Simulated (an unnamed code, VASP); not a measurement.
**Rb: VASP beside the unnamed code**

```
Rb
1.0
    -2.86772    2.86772    2.86772
     2.86772   -2.86772    2.86772
     2.86772    2.86772   -2.86772
Rb
1
Direct
  0.00000 0.00000 0.00000
```

Alike in both runs: task single point; functional r2SCAN; k mesh 8 × 8 × 8; occupations gaussian, width 0.6 eV; no spin polarisation.

```csv
,VASP,unnamed code
version,VASP 6.6.1,unnamed code
potentials or method,"VASP PAW PBE potentials, release 64 (Rb_sv)","plane waves (500 eV) with PAW, scalar-relativistic"
plane-wave cutoff (eV),520,500
valence electrons in the cell,9,9
```

```csv
,VASP,unnamed code,unnamed code less VASP
pressure (GPa),0.1,0.1,0.00
```

VASP's potentials were made for PBE, not for r2SCAN.

Time and hardware:

- unnamed code: 2.5 s of wall time on 2 threads of an Arm Neoverse V1, started by `dft run input.yaml --threads 2 --pin off --max-ram 5120MiB --backend cpu --events-out ev --progress --plain --runs-dir out`.

Each time is that of a single run on a shared host, so it is rough. A run may also have computed things that aren't shown. The unnamed code was a development build. These times show the scale of the cost.
